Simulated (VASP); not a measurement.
# In12Se11 (a cell with a defect) in VASP: settings compared, part 3 of 3

VASP 6.6.1. The steps go on from the part before.

## Step 4: Single point, PBEsol

Input file INCAR:

```
PREC = Accurate
ENCUT = 400
EDIFF = 1E-6
ISMEAR = 0
SIGMA = 0.01
LREAL = F
LASPH = T
NELM = 120
ALGO = Normal
ISIF = 2
LWAVE = F
LCHARG = F
GGA = PS
NELECT = 220.0
NBANDS = 128
GGA_COMPAT = F
```

Input file KPOINTS:

```
Automatic mesh
0
Gamma
  1 1 1
  0.25 0.25 0.25
```

Input file POSCAR:

```
In12Se11
1.0
   -3.9736966600      6.8826445000      0.0000000000
  -11.9210899700      0.0000000000      0.0000000000
   -1.9868483300      1.1471074200      8.1298164600
In Se
12 11
Direct
    0.4144624194      0.3115028543      0.3404825396
    0.5445031622      0.3002829764      0.0016418796
    0.4207606606      0.6470443430      0.3360862018
    0.5257184847      0.6539275117     -0.0021162171
    0.4294245716      0.9731443452      0.3282268799
    0.5280867058      0.9821566831     -0.0137986403
    0.9326879039      0.3067122055      0.3534024541
    1.0125606853      0.2908901442      0.0118621495
    0.9102514051      0.6481082640      0.3711872105
    0.9807403633      0.7023862143      0.0322163042
    0.9277233176      0.9774966891      0.3264275278
    1.0257857164      0.9909528701     -0.0194838252
    0.2309445064      0.1122089148      0.8150911501
    0.0700448569      0.0658958011      0.4928214499
    0.0647557476      0.4039867076      0.5098607635
    0.2236057836      0.7755988871      0.8302521818
    0.0654680469      0.7428943313      0.5056912053
    0.7160946387      0.1139602983      0.8170562258
    0.5670162933      0.0688722503      0.4868377661
    0.7166022942      0.4402854457      0.8397415496
    0.5663261859      0.4032198303      0.4873505251
    0.7365286487      0.7690763650      0.8282539876
    0.5469553325      0.7409192129      0.5102691831
```

Potentials or basis: VASP PAW PBE potentials, release 64 (In_d, Se).

Command:

```bash
$ cat potpaw_PBE.64/In_d/POTCAR potpaw_PBE.64/Se/POTCAR > POTCAR
$ mpirun -np 1 vasp_std > vasp.out
```

OUTCAR:

```text
PREC = Accurate
   ENCUT = 400
   EDIFF = 1E-6
   ISMEAR = 0
   LREAL = F
   LASPH = T
   NELM = 120
   ISIF = 2
   GGA = PS
   NELECT = 220.0

 ion  position               nearest neighbor table
   1  0.414  0.312  0.340-  15 2.61  21 2.62  19 2.62   2 2.82   7 3.83   5 4.00   3 4.02   9 4.02

   2  0.545  0.300  0.002-  18 2.61  20 2.62   1 2.82   8 3.69  12 3.76   6 3.89
   3  0.421  0.647  0.336-  17 2.64  21 2.65  23 2.65   4 2.78   5 3.91  11 3.93   9 3.98   9 3.99
                             1 4.02
   4  0.526  0.654  0.998-  22 2.64  16 2.65  20 2.71   3 2.78   6 3.90  12 4.00  10 4.02  10 4.02

   5  0.429  0.973  0.328-  19 2.64  23 2.64  14 2.65   6 2.80   9 3.86   3 3.91  11 3.97   7 3.97
                            11 3.98   1 4.00
   6  0.528  0.982  0.986-  13 2.64  18 2.65  22 2.71   5 2.80  10 3.50   2 3.89   4 3.90   8 3.91
                            12 3.95  12 4.00
   7  0.933  0.307  0.353-  14 2.59  15 2.60  21 2.61   8 2.83   1 3.83   5 3.97  11 4.00   9 4.02

   8  0.013  0.291  0.012-  13 2.63  20 2.65   7 2.83  12 3.59   2 3.69   6 3.91
   9  0.910  0.648  0.371-  17 2.60  23 2.60  15 2.62  10 2.77   5 3.86  11 3.92   3 3.98   3 3.99
                             1 4.02   7 4.02
  10  0.981  0.702  0.032-  22 2.60  16 2.61   9 2.77   6 3.50  12 3.55   4 4.02   4 4.02
  11  0.928  0.977  0.326-  19 2.64  14 2.65  17 2.65  12 2.83   9 3.92   3 3.93   5 3.97   5 3.98
                             7 4.00
  12  0.026  0.991  0.981-  13 2.65  18 2.67  16 2.69  11 2.83  10 3.55   8 3.59   2 3.76   6 3.95
                             6 4.00   4 4.00
  13  0.231  0.112  0.815-   8 2.63   6 2.64  12 2.65
  14  0.070  0.066  0.493-   7 2.59  11 2.65   5 2.65
  15  0.065  0.404  0.510-   7 2.60   1 2.61   9 2.62
  16  0.224  0.776  0.830-  10 2.61   4 2.65  12 2.69
  17  0.065  0.743  0.506-   9 2.60   3 2.64  11 2.65
  18  0.716  0.114  0.817-   2 2.61   6 2.65  12 2.67
  19  0.567  0.069  0.487-   1 2.62   5 2.64  11 2.64
  20  0.717  0.440  0.840-   2 2.62   8 2.65   4 2.71
  21  0.566  0.403  0.487-   7 2.61   1 2.62   3 2.65
  22  0.737  0.769  0.828-  10 2.60   4 2.64   6 2.71
  23  0.547  0.741  0.510-   9 2.60   5 2.64   3 2.65

  LATTYP: Found a triclinic cell.
 ALAT       =     7.9473933122
 B/A-ratio  =     3.5733837635
 C/A-ratio  =     1.2766236247
 COS(alpha) =     0.0253107468
 COS(beta)  =     0.5874871692
 COS(gamma) =     0.7695786913

  Lattice vectors:

 A1 = (  -3.9736966600,   6.8826445000,   0.0000000000)
 A2 = (  -3.9736966700,  22.9421483400,  16.2596329200)
 A3 = (  -1.9868483300,   5.7355370800,  -8.1298164600)

Analysis of symmetry for initial positions (statically):
=====================================================================
 Subroutine PRICEL returns:
 Original cell was already a primitive cell.

 Routine SETGRP: Setting up the symmetry group for a
 triclinic supercell.

 Subroutine GETGRP returns: Found  1 space group operations
 (whereof  1 operations were pure point group operations)
 out of a pool of  2 trial point group operations.

The static configuration has the point symmetry C_1 .

Analysis of symmetry for dynamics (positions and initial velocities):
=====================================================================
 Subroutine PRICEL returns:
 Original cell was already a primitive cell.

 Routine SETGRP: Setting up the symmetry group for a
 triclinic supercell.
[... 101 lines left out ...]

 Following reciprocal coordinates:
            Coordinates               Weight
  0.250000  0.250000  0.250000      2.000000
   k-points           NKPTS =      1   k-points in BZ     NKDIM =      1   number of bands    NBANDS=    128
   number of dos      NEDOS =    301   number of ions     NIONS =     23
   total plane-waves  NPLWV = 241920
   dimension x,y,z NGX =    54 NGY =   80 NGZ =   56
   dimension x,y,z NGXF=   108 NGYF=  160 NGZF=  112
   ions per type =              12  11
   NGX,Y,Z   is equivalent  to a cutoff of  11.30, 11.16, 11.02 a.u.
   NGXF,Y,Z  is equivalent  to a cutoff of  22.59, 22.31, 22.04 a.u.
 SYSTEM =  unknown system
   PREC   = accura    normal or accurate (medium, high low for compatibility)
   ISTART =      0    job   : 0-new  1-cont  2-samecut
   ICHARG =      2    charge: 1-file 2-atom 10-const
   ISPIN  =      1    spin polarized calculation?
   LNONCOLLINEAR =      F non collinear calculations
   LSORBIT =      F    spin-orbit coupling
   LASPH  =      T    aspherical Exc in radial PAW
   ENCUT  =  400.0 eV  29.40 Ry    5.42 a.u.  12.96 19.44 13.78*2*pi/ulx,y,z
   NELM   =    120;   NELMIN=  2; NELMDL= -5     # of ELM steps
   EDIFF  = 0.1E-05   stopping-criterion for ELM
   LREAL  =      F    real-space projection
   EDIFFG = 0.1E-04   stopping-criterion for IOM
   NSW    =      0    number of steps for IOM
   IBRION =     -1    ionic relax: 0-MD 1-quasi-New 2-CG
   NFREE  =      0    steps in history (QN), initial steepest desc. (CG)
   ISIF   =      2    stress and relaxation
   ISYM   =      2    0-nonsym 1-usesym 2-fastsym
   POTIM  = 0.5000    time-step for ionic-motion
   TEBEG  =    0.0;   TEEND  =   0.0 temperature during run
   PSTRESS=    0.0 pullay stress
   NELECT =     220.0000    total number of electrons
   NUPDOWN=      -1.0000    fix difference up-down
   EMIN   =  10.00;   EMAX   =-10.00  energy-range for DOS
   EFERMI =   0.00;   METHOD = LEGACY
   ISMEAR =     0;   SIGMA  =   0.01  broadening in eV -4-tet -1-fermi 0-gaus
   EFERMI_NEDOS =   21; number of points for ismear=-14 and -15
   IALGO  =     38    algorithm
   IMIX   =      4    mixing-type and parameters
     AMIX     =   0.40;   BMIX     =  1.00
     AMIX_MAG =   1.60;   BMIX_MAG =  1.00
  volume/ion in A,a.u.               =      29.00       195.71
  Fermi-wavevector in a.u.,A,eV,Ry     =   1.131093  2.137456 17.406909  1.279372
  Thomas-Fermi vector in A             =   2.267791
   LORBIT       =      0    0 simple, 1 ext, 2 COOP (PROOUT), +10 PAW based schemes
   GGA     = PS    functional components
   LHFCALC =     F    Hartree Fock is set to
   AEXX    =    0.0000 exact exchange contribution
   IVDW    =     0    specifies the selected vdW correction
   LEPSILON=     F    determine dielectric tensor
   LRPA    =     F    only Hartree local field effects (RPA)
 non-spin polarized calculation
 Gauss-broadening in eV      SIGMA  =   0.01
  energy-cutoff  :      400.00
  volume of cell :      667.04
 maximum number of plane-waves:     12120
 NGX is ok and might be reduce to    54

 number of electron     220.0000039 magnetization

 Free energy of the ion-electron system (eV)
  ---------------------------------------------------
  ext. energy  EPLUGINS =         0.00000000
  ---------------------------------------------------
  free energy    TOTEN  =       -96.75930298 eV

  energy without entropy =      -96.75930298  energy(sigma->0) =      -96.75930298

 E-fermi :   3.3911     XC(G=0):  -9.0754

 val. band max:        3.3280215009   @ k =   0.2500   0.2500   0.2500
 cond. band min:       4.6080016795   @ k =   0.2500   0.2500   0.2500
 fundamental gap:      1.2799801786
 Fermi energy:         3.3911062529

 k-point     1 :       0.2500    0.2500    0.2500
  band No.  band energies     occupation
      1     -10.8859      2.00000
      2     -10.8612      2.00000
      3     -10.8070      2.00000
      4     -10.7948      2.00000
      5     -10.7523      2.00000
      6     -10.7148      2.00000
[... 114 lines left out ...]
    121       6.6404      0.00000
    122       6.9869      0.00000
 [bands above 122 left out]

------------------------ aborting loop because EDIFF is reached ----------------------------------------

  FORCE on cell =-STRESS in cart. coord.  units (eV):
  Direction    XX          YY          ZZ          XY          YZ          ZX
  --------------------------------------------------------------------------------------
  -------------------------------------------------------------------------------------
  Total      -14.8196487    -14.8681153    -20.3327935     -1.4063588      4.5078164      2.4025209
  in kB      -35.5956106    -35.7120234    -48.8377434     -3.3779612     10.8274144      5.7706630
  external PRESSURE =     -40.0484591 kB  Pullay stress =       0.0000000 kB

 VOLUME and BASIS-vectors are now :
 -----------------------------------------------------------------------------
  energy-cutoff  :      400.00
  volume of cell :      667.04
      direct lattice vectors                 reciprocal lattice vectors
    -3.973696660  6.882644500  0.000000000     0.000000000  0.145292990 -0.020500668
   -11.921089970  0.000000000  0.000000000    -0.083884947 -0.048430997 -0.013667112
    -1.986848330  1.147107420  8.129816460     0.000000000  0.000000000  0.123004007

 POSITION                                       TOTAL-FORCE (eV/Angst)
 -----------------------------------------------------------------------------------
     -6.03689      3.24317      2.76806         0.003108     -0.012287     -0.018960
     -5.74665      3.74951      0.01335        -0.008372      0.010721      0.001683
    -10.05320      3.28147      2.73232        -0.004117     -0.001002     -0.003745
    -11.86722      4.76301      8.11261        -0.005718      0.002341      0.024136
    -13.95948      3.33209      2.66842        -0.002839      0.003503     -0.026576
    -15.76627      4.76591      8.01764         0.012803      0.004169      0.022372
[... 15 lines left out ...]
    -13.74059      6.01936      6.73355        -0.011535     -0.011372     -0.028244
    -12.01983      4.34983      4.14839         0.012131      0.008027      0.009867
 -----------------------------------------------------------------------------------
    total drift:                                0.001991      0.001657     -0.001063

  FREE ENERGIE OF THE ION-ELECTRON SYSTEM (eV)
  ---------------------------------------------------
  free  energy   TOTEN  =       -96.7593029845 eV

  energy  without entropy=      -96.7593029845  energy(sigma->0) =      -96.75930298
```

Wall time 2.3 min (1 thread of Intel Xeon (Emerald Rapids), shared host); peak memory 0.53 GiB.

Results:

```yaml
Free_energy: -96.7593 eV
Largest_force: 0.033 eV/Å
```

Forces in eV/Å, atoms in the order of the input:
```
In   0.003 -0.012 -0.019
In  -0.008  0.011  0.002
In  -0.004 -0.001 -0.004
In  -0.006  0.002  0.024
In  -0.003  0.004 -0.027
In   0.013  0.004  0.022
In  -0.007 -0.003 -0.002
In   0.000  0.001  0.016
In   0.006 -0.008 -0.016
In   0.001  0.008  0.017
In  -0.003 -0.005 -0.023
In   0.005  0.001  0.031
Se  -0.005  0.008 -0.027
Se  -0.010 -0.006  0.006
Se   0.011  0.010  0.024
Se  -0.002 -0.009 -0.021
Se   0.008  0.011  0.018
Se   0.002 -0.002 -0.008
Se   0.009  0.001  0.019
Se   0.003 -0.010 -0.024
Se  -0.013  0.000  0.012
Se  -0.012 -0.011 -0.028
Se   0.012  0.008  0.010
```

Caveat: the k points lie up to 0.83 Å⁻¹ apart, too coarse for converged energies, forces and pressures; the cell carries a net charge on a neutralising background, which shifts energy and pressure; the cell is charged against a uniform background, so pressure and absolute levels hang on convention; the PAW data sets were made with another functional, which shifts forces and pressure a little; spin-orbit coupling is left out, which moves the levels of the heavy elements.
